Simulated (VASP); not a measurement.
A run of VASP 6.6.1 is set up as follows.

Contents of INCAR:

```
SYSTEM = ZrAs
  ALGO = Normal
  EDIFF = 1E-6
  ENCUT = 500
  GGA = CA
  GGA_COMPAT = .FALSE.
  ISIF = 2
  ISMEAR = -1
  LASPH = .TRUE.
  LCHARG = .FALSE.
  LREAL = .FALSE.
  LWAVE = .FALSE.
  NBANDS = 16
  NELM = 120
  PREC = Accurate
  SIGMA = 0.05
```

Contents of KPOINTS:

```
k-points
0
G
  10 10 5
  0 0 0
```

Contents of POSCAR:

```
ZrAs
1.0
    3.0263934469      0.0000000000      0.0000000000
   -1.5131967234      2.6209336069      0.0000000000
    0.0000000000      0.0000000000      5.3000713015
Zr As
1 1
Direct
    0.0000000000      0.0000000000      0.4373630085
    0.0000000000      0.0000000000      0.9373504915
```

Potentials or basis: VASP PAW LDA potentials, release 64 (Zr_sv, As).

The run is started by

```sh
$ cat potpaw_LDA.64/Zr_sv/POTCAR potpaw_LDA.64/As/POTCAR > POTCAR
$ mpirun -np 1 vasp_std > vasp.out
```

Estimate the pressure.

0.2 GPa.

Estimate the band gap on the k mesh.

zero (an odd number of electrons rules out a gap without spin polarisation).

Stress tensor (GPa, compression positive):
```
0.10 0.00 0.00
0.00 0.10 0.00
0.00 0.00 0.30
```

Caveat: an odd number of electrons without spin polarisation forces a metal; a magnetic or distorted state may lie lower.

Cost: the LDA single point behind this (2 atoms in its input) took 17 s on one MPI rank of Intel Xeon (Emerald Rapids). The host was shared with other jobs, which can slow a run.
